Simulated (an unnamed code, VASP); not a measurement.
BaTe: VASP beside the unnamed code

```
CELL_PARAMETERS angstrom
0.00000 3.47089 3.47089
3.47089 0.00000 3.47089
3.47089 3.47089 0.00000
ATOMIC_POSITIONS crystal
Ba 0.50000 0.50000 0.50000
Te 0.00000 0.00000 0.00000
```

Alike in both runs: task single point; functional PBEsol; k mesh 8 × 8 × 8; occupations gaussian, width 0.05 eV; no spin polarisation.

|  | VASP | unnamed code |
| --- | --- | --- |
| version | VASP 6.6.1 | unnamed code |
| potentials or method | VASP PAW PBE potentials, release 64 (Ba_sv, Te) | scalar-relativistic, plane waves, PAW |
| plane-wave cutoff (eV) | 520 | 420 |
| valence electrons in the cell | 16 | 26 |

```csv
,VASP,unnamed code,unnamed code less VASP
gap on the k mesh at the Fermi level (eV),1.37,1.46,+0.090
least direct gap on the mesh (eV),1.76,1.82,+0.057
pressure (GPa),0.4,0.0,-0.38
```

VASP's potentials were made for PBE, not for PBEsol. With one functional, cell and mesh, what is left measures potentials, basis and numerics. VASP's potentials hold 16 valence electrons a cell and the unnamed code's 26, so a difference there can come from the potentials and not from the codes.

Spin-orbit coupling is off throughout.
